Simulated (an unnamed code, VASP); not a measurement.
This is a calculation of TaTe for VASP 6.6.1.

File POSCAR:

```
TaTe
1.0
    3.4650963454      0.0000000000      0.0000000000
    0.0000000000      3.4650963454      0.0000000000
    0.0000000000      0.0000000000      3.4650963454
Ta Te
1 1
Direct
    0.5000000000      0.5000000000      0.5000000000
    0.0000000000      0.0000000000      0.0000000000
```

Contents of INCAR.step1:

```
PREC     = Accurate       # precision mode
ENCUT    = 520            # plane-wave cutoff, eV
EDIFF    = 1E-5           # SCF threshold, eV
ISMEAR   = -1             # smearing method
SIGMA    = 0.05           # smearing width, eV
LREAL    = False          # projectors in reciprocal space
LASPH    = True           # aspherical terms in the spheres
NELM     = 100            # most SCF steps
ALGO     = Normal         # electronic algorithm
ISIF     = 2              # what is computed and relaxed
LWAVE    = True           # write WAVECAR
NBANDS   = 16             # bands
GGA      = PE             # functional
```

The input INCAR.step2:

```
PREC     = Accurate       # precision mode
ENCUT    = 520            # plane-wave cutoff, eV
EDIFF    = 1E-6           # SCF threshold, eV
ISMEAR   = -1             # smearing method
SIGMA    = 0.05           # smearing width, eV
LREAL    = False          # projectors in reciprocal space
LASPH    = True           # aspherical terms in the spheres
NELM     = 100            # most SCF steps
ALGO     = Normal         # electronic algorithm
ISIF     = 2              # what is computed and relaxed
LWAVE    = False          # write WAVECAR
LCHARG   = True           # write CHGCAR
GGA      = PE             # functional
LHFCALC  = True           # exact exchange
HFSCREEN = 0.2079         # screening, 1/A
PRECFOCK = Normal       
LELF     = True           # ELF
LVHAR    = True         
NBANDS   = 16             # bands
ISTART   = 1
```

The input KPOINTS:

```
regular mesh
0
Gamma
  4 4 4
```

Potentials or basis: VASP PAW PBE potentials, release 64 (Ta_pv, Te).

The run is started by

```bash
$ cat potpaw_PBE.64/Ta_pv/POTCAR potpaw_PBE.64/Te/POTCAR > POTCAR
$ cp INCAR.step1 INCAR
$ mpirun -np 1 vasp_std > vasp.out
$ cp INCAR.step2 INCAR
$ mpirun -np 1 vasp_std > vasp.out
```

Problem. Set up the same calculation for the unnamed code. Potentials there: unnamed-code PAW.

Solution. As run (the cutoff follows the program's own potentials):

The input input.yaml:

```yaml
crystal:
  lattice:
    - [3.4650963454, 0.0, 0.0]
    - [0.0, 3.4650963454, 0.0]
    - [0.0, 0.0, 3.4650963454]
  atoms:
    - { symbol: Ta, position: [0.5, 0.5, 0.5] }
    - { symbol: Te, position: [0.0, 0.0, 0.0] }
hamiltonian:
  xc: hse06
  pseudopotentials: { kind: paw }
kpoints:
  mp_grid: { grid: [4, 4, 4] }
scf:
  occupations: { method: fermi_dirac, width: 0.05 }
output:
  forces: true
  stress: true
  eigenvalues: true
```

Potentials or basis: unnamed-code PAW.

Launch:

```bash
$ dft run input.yaml --threads 2 --pin off --max-ram 5632MiB --backend cpu --events-out ev --progress --plain --runs-dir out
```

Both were run:

|  | VASP | unnamed code | unnamed code less VASP |
| --- | --- | --- | --- |
| gap on the k mesh at the Fermi level (eV) | none | none | - |
| pressure (GPa) | -10.0 | -9.3 | +0.75 |

A gap of «none» marks a metal or a gap that the smearing closes. The functional is the same, so the differences come from potentials, cutoffs and numerics. VASP's potentials hold 17 valence electrons a cell and the unnamed code's 29, so a difference there can come from the potentials and not from the codes.

The k mesh is coarse, so the values compare programs but aren't converged. Neither program's run includes spin-orbit coupling.

How long it took:

- unnamed code: 11 s of wall time on 2 threads of an Intel Xeon at 2.7 GHz, started by `dft run input.yaml --threads 2 --pin off --max-ram 5632MiB --backend cpu --events-out ev --progress --plain --runs-dir out`.

Each time is that of a single run on a host shared with other jobs, which can slow it. A run may also have computed things that aren't shown. The unnamed code was a development build. These times show the scale of the cost.
